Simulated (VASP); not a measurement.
# TlAgS2 (P-4m2) in VASP: notebook

Aim: see how the results for TlAgS2 move with the level of theory and the settings. Levels: LDA, PBE. Tasks: single point.

Everything below comes from runs of VASP 6.6.1. Logs are shortened: lines on timing, memory, paths and dates and some standing lists are left out, and cuts for length are marked.

### Step 1. The cell of the first run

It takes space group P-4m2 (No. 115, tetragonal). Conventional cell: a = 4.138 Å, b = 4.138 Å, c = 6.002 Å, α = 90.00°, β = 90.00°, γ = 90.00°. Within 3.3 Å of Ag (site symmetry -4m2) lie 4 S at 2.54 Å. S (site symmetry 2mm) has 2 Ag at 2.54 Å and 2 Tl at 2.58 Å within 3.3 Å. Tl (site symmetry -4m2) has 4 S at 2.58 Å within 3.4 Å.

### Step 2. Single point, LDA

The input, INCAR:

```
PREC = Accurate
ENCUT = 500
EDIFF = 1E-6
ISMEAR = -1
SIGMA = 0.02
LREAL = F
LASPH = T
NELM = 120
ALGO = Normal
ISIF = 2
LWAVE = F
LCHARG = F
NBANDS = 26
GGA_COMPAT = F
```

The input, KPOINTS:

```
Automatic mesh
0
Gamma
  4 4 4
```

The input, POSCAR:

```
TlAgS2
1.0
    4.1384416178      0.0000000000      0.0000000000
    0.0000000000      4.1384416178      0.0000000000
    0.0000000000      0.0000000000      6.0023381934
Ag S Tl
1 2 1
Direct
    0.0000000000      0.0000000000      0.0000000000
    0.0000000000      0.5000000000      0.2445828520
    0.5000000000      0.0000000000      0.7554171480
    0.5000000000      0.5000000000      0.5000000000
```

Potentials or basis: VASP PAW LDA potentials, release 64 (Ag, S, Tl_d).

Run with:

```bash
$ cat potpaw_LDA.64/Ag/POTCAR potpaw_LDA.64/S/POTCAR potpaw_LDA.64/Tl_d/POTCAR > POTCAR
$ mpirun -np 1 vasp_std > vasp.out
```

OUTCAR:

```text
PREC = Accurate
   ENCUT = 500
   EDIFF = 1E-6
   ISMEAR = -1
   LREAL = F
   LASPH = T
   NELM = 120
   ISIF = 2

 ion  position               nearest neighbor table
   1  0.000  0.000  0.000-   2 2.54   3 2.54   2 2.54   3 2.54
   2  0.000  0.500  0.245-   1 2.54   1 2.54   4 2.58   4 2.58
   3  0.500  0.000  0.755-   1 2.54   1 2.54   4 2.58   4 2.58
   4  0.500  0.500  0.500-   2 2.58   3 2.58   3 2.58   2 2.58

  LATTYP: Found a simple tetragonal cell.
 ALAT       =     4.1384416178
 C/A-ratio  =     1.4503860989

  Lattice vectors:

 A1 = (   4.1384416178,   0.0000000000,   0.0000000000)
 A2 = (   0.0000000000,   4.1384416178,   0.0000000000)
 A3 = (   0.0000000000,   0.0000000000,   6.0023381934)

Analysis of symmetry for initial positions (statically):
=====================================================================
 Subroutine PRICEL returns:
 Original cell was already a primitive cell.

 Routine SETGRP: Setting up the symmetry group for a
 simple tetragonal supercell.

 Subroutine GETGRP returns: Found  8 space group operations
 (whereof  8 operations were pure point group operations)
 out of a pool of 16 trial point group operations.

The static configuration has the point symmetry D_2d.

Analysis of symmetry for dynamics (positions and initial velocities):
=====================================================================
 Subroutine PRICEL returns:
 Original cell was already a primitive cell.

 Routine SETGRP: Setting up the symmetry group for a
 simple tetragonal supercell.

 Subroutine GETGRP returns: Found  8 space group operations
 (whereof  8 operations were pure point group operations)
 out of a pool of 16 trial point group operations.

The dynamic configuration has the point symmetry D_2d.

 Subroutine INISYM returns: Found  8 space group operations
 (whereof  8 operations are pure point group operations),
 and found     1 'primitive' translations

----------------------------------------------------------------------------------------

                                     Primitive cell

  volume of cell :     102.8002

  direct lattice vectors                    reciprocal lattice vectors
     4.138441618  0.000000000  0.000000000     0.241636851  0.000000000  0.000000000
     0.000000000  4.138441618  0.000000000     0.000000000  0.241636851  0.000000000
     0.000000000  0.000000000  6.002338193     0.000000000  0.000000000  0.166601742

  length of vectors
     4.138441618  4.138441618  6.002338193     0.241636851  0.241636851  0.166601742

  position of ions in fractional coordinates (direct lattice)
     0.000000000  0.000000000  0.000000000
     0.000000000  0.500000000  0.244582852
     0.500000000  0.000000000  0.755417148
     0.500000000  0.500000000  0.500000000

  ion indices of the primitive-cell ions
   primitive index   ion index
                 1           1
                 2           2
                 3           3
                 4           4

----------------------------------------------------------------------------------------

 KPOINTS: Automatic mesh

Automatic generation of k-mesh.
 Grid dimensions read from file:
 generate k-points for:    4    4    4

 Generating k-lattice:

  Cartesian coordinates                     Fractional coordinates (reciprocal lattice)
     0.060409213  0.000000000  0.000000000     0.250000000  0.000000000  0.000000000
     0.000000000  0.060409213  0.000000000     0.000000000  0.250000000  0.000000000
     0.000000000  0.000000000  0.041650436     0.000000000  0.000000000  0.250000000

  Length of vectors
     0.060409213  0.060409213  0.041650436

  Shift w.r.t. Gamma in fractional coordinates (k-lattice)
     0.000000000  0.000000000  0.000000000

 Subroutine IBZKPT returns following result:
 ===========================================

 Found     18 irreducible k-points:

 Following reciprocal coordinates:
            Coordinates               Weight
  0.000000  0.000000  0.000000      1.000000
  0.250000  0.000000  0.000000      4.000000
  0.500000  0.000000  0.000000      2.000000
  0.250000  0.250000  0.000000      4.000000
  0.500000  0.250000  0.000000      4.000000
  0.500000  0.500000  0.000000      1.000000
[... 10 lines left out ...]
  0.500000  0.250000  0.500000      4.000000
  0.500000  0.500000  0.500000      1.000000
   k-points           NKPTS =     18   k-points in BZ     NKDIM =     18   number of bands    NBANDS=     26
   number of dos      NEDOS =    301   number of ions     NIONS =      4
   total plane-waves  NPLWV =  43200
   dimension x,y,z NGX =    30 NGY =   30 NGZ =   48
   dimension x,y,z NGXF=    60 NGYF=   60 NGZF=   96
   ions per type =               1   2   1
   NGX,Y,Z   is equivalent  to a cutoff of  12.05, 12.05, 13.29 a.u.
   NGXF,Y,Z  is equivalent  to a cutoff of  24.10, 24.10, 26.59 a.u.
 SYSTEM =  unknown system
   PREC   = accura    normal or accurate (medium, high low for compatibility)
   ISTART =      0    job   : 0-new  1-cont  2-samecut
   ICHARG =      2    charge: 1-file 2-atom 10-const
   ISPIN  =      1    spin polarized calculation?
   LNONCOLLINEAR =      F non collinear calculations
   LSORBIT =      F    spin-orbit coupling
   LASPH  =      T    aspherical Exc in radial PAW
   ENCUT  =  500.0 eV  36.75 Ry    6.06 a.u.   7.55  7.55 10.94*2*pi/ulx,y,z
   NELM   =    120;   NELMIN=  2; NELMDL= -5     # of ELM steps
   EDIFF  = 0.1E-05   stopping-criterion for ELM
   LREAL  =      F    real-space projection
   EDIFFG = 0.1E-04   stopping-criterion for IOM
   NSW    =      0    number of steps for IOM
   IBRION =     -1    ionic relax: 0-MD 1-quasi-New 2-CG
   NFREE  =      0    steps in history (QN), initial steepest desc. (CG)
   ISIF   =      2    stress and relaxation
   ISYM   =      2    0-nonsym 1-usesym 2-fastsym
   POTIM  = 0.5000    time-step for ionic-motion
   TEBEG  =    0.0;   TEEND  =   0.0 temperature during run
   PSTRESS=    0.0 pullay stress
   NELECT =      36.0000    total number of electrons
   NUPDOWN=      -1.0000    fix difference up-down
   EMIN   =  10.00;   EMAX   =-10.00  energy-range for DOS
   EFERMI =   0.00;   METHOD = LEGACY
   ISMEAR =    -1;   SIGMA  =   0.02  broadening in eV -4-tet -1-fermi 0-gaus
   EFERMI_NEDOS =   21; number of points for ismear=-14 and -15
   IALGO  =     38    algorithm
   IMIX   =      4    mixing-type and parameters
     AMIX     =   0.40;   BMIX     =  1.00
     AMIX_MAG =   1.60;   BMIX_MAG =  1.00
  volume/ion in A,a.u.               =      25.70       173.43
  Fermi-wavevector in a.u.,A,eV,Ry     =   1.153925  2.180602 18.116744  1.331543
  Thomas-Fermi vector in A             =   2.290565
   LORBIT       =      0    0 simple, 1 ext, 2 COOP (PROOUT), +10 PAW based schemes
   GGA     = CA    functional components
   LHFCALC =     F    Hartree Fock is set to
   AEXX    =    0.0000 exact exchange contribution
   IVDW    =     0    specifies the selected vdW correction
   LEPSILON=     F    determine dielectric tensor
   LRPA    =     F    only Hartree local field effects (RPA)
 non-spin polarized calculation
  energy-cutoff  :      500.00
  volume of cell :      102.80
 maximum number of plane-waves:      2624
   NGX = 15   NGY = 15   NGZ = 21

 number of electron      36.0000003 magnetization

 Free energy of the ion-electron system (eV)
  ---------------------------------------------------
  ext. energy  EPLUGINS =         0.00000000
  ---------------------------------------------------
  free energy    TOTEN  =       -16.49340693 eV

  energy without entropy =      -16.49247444  energy(sigma->0) =      -16.49294068

 E-fermi :   3.6874     XC(G=0):  -9.5621

 val. band max:        3.5363263818   @ k =   0.2500   0.0000   0.0000
 cond. band min:       3.6879105926   @ k =   0.0000   0.0000   0.0000
 fundamental gap:      0.1515842108
 Fermi energy:         3.6874022252

 k-point     1 :       0.0000    0.0000    0.0000
  band No.  band energies     occupation
      1      -9.5715      2.00000
      2      -9.2446      2.00000
      3      -7.7709      2.00000
      4      -7.7709      2.00000
      5      -7.6386      2.00000
      6      -7.4970      2.00000
[... 18 lines left out ...]
     25      11.3897      0.00000
     26      13.5756      0.00000

 k-point     2 :       0.2500    0.0000    0.0000
  band No.  band energies     occupation
      1      -9.4567      2.00000
      2      -9.2488      2.00000
      3      -7.7655      2.00000
      4      -7.6778      2.00000
      5      -7.5663      2.00000
      6      -7.5227      2.00000
[... 18 lines left out ...]
     25      11.0923      0.00000
     26      12.1460      0.00000

 k-point     3 :       0.5000    0.0000    0.0000
  band No.  band energies     occupation
      1      -9.3307      2.00000
      2      -9.2770      2.00000
      3      -7.7599      2.00000
      4      -7.6335      2.00000
      5      -7.5483      2.00000
      6      -7.2947      2.00000
[... 18 lines left out ...]
     25       9.7591      0.00000
     26      11.4688      0.00000

 k-point     4 :       0.2500    0.2500    0.0000
  band No.  band energies     occupation
      1      -9.3712      2.00000
      2      -9.2421      2.00000
      3      -7.7381      2.00000
      4      -7.6140      2.00000
      5      -7.5563      2.00000
      6      -7.4341      2.00000
[... 18 lines left out ...]
     25      10.9393      0.00000
     26      11.4842      0.00000

 k-point     5 :       0.5000    0.2500    0.0000
  band No.  band energies     occupation
      1      -9.2855      2.00000
      2      -9.2506      2.00000
      3      -7.7004      2.00000
      4      -7.5860      2.00000
      5      -7.5848      2.00000
      6      -7.1215      2.00000
[... 18 lines left out ...]
     25      11.8392      0.00000
     26      12.3143      0.00000

 k-point     6 :       0.5000    0.5000    0.0000
  band No.  band energies     occupation
      1      -9.2399      2.00000
      2      -9.2399      2.00000
      3      -7.6196      2.00000
      4      -7.6097      2.00000
      5      -7.5600      2.00000
      6      -6.8691      2.00000
[... 253 lines left out ...]
 k-point    15 :       0.5000    0.0000    0.5000
  band No.  band energies     occupation
      1      -9.3418      2.00000
      2      -9.2688      2.00000
      3      -7.7618      2.00000
      4      -7.6214      2.00000
      5      -7.5486      2.00000
      6      -7.2953      2.00000
[... 18 lines left out ...]
     25      10.7035      0.00000
     26      10.8077      0.00000

 k-point    16 :       0.2500    0.2500    0.5000
  band No.  band energies     occupation
      1      -9.3282      2.00000
      2      -9.2718      2.00000
      3      -7.7399      2.00000
      4      -7.5984      2.00000
      5      -7.5548      2.00000
      6      -7.3980      2.00000
[... 18 lines left out ...]
     25      10.6653      0.00000
     26      10.8300      0.00000

 k-point    17 :       0.5000    0.2500    0.5000
  band No.  band energies     occupation
      1      -9.2938      2.00000
      2      -9.2495      2.00000
      3      -7.7015      2.00000
      4      -7.5834      2.00000
      5      -7.5770      2.00000
      6      -7.1125      2.00000
[... 18 lines left out ...]
     25      10.4138      0.00000
     26      11.7487      0.00000

 k-point    18 :       0.5000    0.5000    0.5000
  band No.  band energies     occupation
      1      -9.2451      2.00000
      2      -9.2451      2.00000
      3      -7.6170      2.00000
      4      -7.6104      2.00000
      5      -7.5537      2.00000
      6      -6.8548      2.00000
[... 18 lines left out ...]
     25      10.8147      0.00000
     26      10.8556      0.00000

------------------------ aborting loop because EDIFF is reached ----------------------------------------

  FORCE on cell =-STRESS in cart. coord.  units (eV):
  Direction    XX          YY          ZZ          XY          YZ          ZX
  --------------------------------------------------------------------------------------
  -------------------------------------------------------------------------------------
  Total       -2.1142818     -2.1142818     -2.3699965      0.0000000      0.0000000     -0.0000000
  in kB      -32.9518135    -32.9518135    -36.9372161      0.0000000      0.0000000     -0.0000000
  external PRESSURE =     -34.2802810 kB  Pullay stress =       0.0000000 kB

 VOLUME and BASIS-vectors are now :
 -----------------------------------------------------------------------------
  energy-cutoff  :      500.00
  volume of cell :      102.80
      direct lattice vectors                 reciprocal lattice vectors
     4.138441618  0.000000000  0.000000000     0.241636851  0.000000000  0.000000000
     0.000000000  4.138441618  0.000000000     0.000000000  0.241636851  0.000000000
     0.000000000  0.000000000  6.002338193     0.000000000  0.000000000  0.166601742

 POSITION                                       TOTAL-FORCE (eV/Angst)
 -----------------------------------------------------------------------------------
      0.00000      0.00000      0.00000        -0.000000      0.000000      0.000000
      0.00000      2.06922      1.46807         0.000000      0.000000     -0.253669
      2.06922      0.00000      4.53427         0.000000      0.000000      0.253669
      2.06922      2.06922      3.00117         0.000000     -0.000000      0.000000
 -----------------------------------------------------------------------------------
    total drift:                                0.000000      0.000000      0.000000

  FREE ENERGIE OF THE ION-ELECTRON SYSTEM (eV)
  ---------------------------------------------------
  free  energy   TOTEN  =       -16.4934069281 eV

  energy  without entropy=      -16.4924744392  energy(sigma->0) =      -16.49294068
```

Wall time 43 s (1 thread of Intel Xeon (Emerald Rapids), shared host); peak memory 0.19 GiB.

What came out:

* Free energy: -16.4934 eV
* Pressure: -3.4 GPa
* Largest force: 0.254 eV/Å
* Band gap on the k mesh: zero (filled and empty bands touch)

Forces in eV/Å, atoms in the order of the input:
```
Ag   0.000  0.000  0.000
S    0.000  0.000 -0.254
S    0.000  0.000  0.254
Tl   0.000  0.000  0.000
```

Stress tensor (GPa, compression positive):
```
-3.30  0.00  0.00
 0.00 -3.30  0.00
 0.00  0.00 -3.69
```

Caveat: the k points lie up to 0.38 Å⁻¹ apart; spin-orbit coupling is left out, which moves the levels of the heavy elements.

(Continued in part 2 of 2.)

The gap in the log of VASP goes by the Fermi energy; the results here count the filled bands.